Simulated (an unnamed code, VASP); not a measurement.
## PbSe in VASP and in the unnamed code

```xyz
2
Lattice="0.0000 3.4232 3.4232 3.4232 0.0000 3.4232 3.4232 3.4232 0.0000" Properties=species:S:1:pos:R:3 pbc="T T T"
Pb    0.0000    0.0000    0.0000
Se    1.7116    1.7116    1.7116
```

Alike in both runs: task single point; functional r2SCANh; k mesh 4 × 4 × 4; no spin polarisation.

```csv
,VASP,unnamed code
version,VASP 6.6.1,unnamed code
potentials or method,"VASP PAW PBE potentials, release 64 (Pb_d, Se)","plane waves, PAW"
plane-wave cutoff (eV),520,500
occupations,"gaussian, width 0.01 eV",fixed
valence electrons in the cell,20,30
```

|  | VASP | unnamed code | unnamed code less VASP |
| --- | --- | --- | --- |
| gap on the k mesh at the Fermi level (eV) | 1.20 | 1.18 | -0.018 |
| pressure (GPa) | -0.2 | -0.2 | +0.05 |

VASP's potentials were made for PBE, not for r2SCANh. VASP's potentials hold 20 valence electrons a cell and the unnamed code's 30, so a difference there can come from the potentials and not from the codes. The unnamed code's warnings: stress exchange threshold loose, stress scf threshold loose.

Neither program's run includes spin-orbit coupling.

Cost of the runs:

|  | VASP | unnamed code |
| --- | --- | --- |
| wall time | not given | 70 s |
| run on | 1 core | 2 threads |
| processor | Intel Xeon Platinum 8259CL (Skylake/Cascade Lake) | Arm Neoverse V1 |
| launch command | `mpirun -np 1 vasp_std > vasp.out` | `dft run input.yaml --threads 2 --pin off --max-ram 2211MiB --backend cpu --events-out ev --progress --plain --runs-dir out` |

Each run was timed once on a host shared with other jobs, which can slow it. A time includes anything else that the run computed. The unnamed code was a development build. These times show the scale of the cost.
